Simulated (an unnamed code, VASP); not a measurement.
Cu: VASP beside the unnamed code

```
Cu
1.0
     1.28141   -3.85502    0.00000
     1.28141    3.85502    0.00000
     0.00000    0.00000    2.40247
Cu
2
Cartesian
  1.2814 2.8230 0.6006
  1.2814 -2.8230 1.8019
```

Change from the starting cell: volume 11.868 Å^3 an atom, stretch along a over the lengths across it, relative to the relaxed cell 1.0835.

Alike in both runs: task single point; functional PBEsol; k mesh 22 × 22 × 20; occupations gaussian, width 0.15 eV; no spin polarisation.

|  | VASP | unnamed code |
| --- | --- | --- |
| version | VASP 6.6.1 | unnamed code |
| potentials or method | VASP PAW PBE potentials, release 64 (Cu) | scalar-relativistic, plane waves, PAW |
| plane-wave cutoff (eV) | 520 | 520 |
| valence electrons in the cell | 22 | 38 |

```csv
,VASP,unnamed code,unnamed code less VASP
gap on the k mesh at the Fermi level (eV),none,none,-
pressure (GPa),3.2,2.4,-0.89
"traceless stress, the component that is largest in VASP (GPa)",-12.72,-12.58,+0.142
rms of the force components (eV/Å),0.167,0.169,+0.0020
```

VASP's potentials were made for PBE, not for PBEsol, and the unnamed code warns of the same on its side. Atom by atom the forces differ by 0.002 eV/Å (rms over components). A gap of «none» marks a metal or a gap that the smearing closes. VASP's potentials hold 22 valence electrons a cell and the unnamed code's 38, so a difference there can come from the potentials and not from the codes.

Cost of the runs:

|  | VASP | unnamed code |
| --- | --- | --- |
| wall time | not given | 50 s |
| run on | 1 core | 2 threads |
| processor | Intel Xeon 6975P-C (Granite Rapids) | Arm Neoverse N1 |
| launch command | `mpirun -np 1 vasp_std > vasp.out` | `dft run input.yaml --threads 2 --pin off --max-ram 4096MiB --backend cpu --events-out ev --progress --plain --runs-dir out` |

Each run was timed once on a shared host, so it is rough. A time includes anything else that the run computed. The unnamed code was a development build.
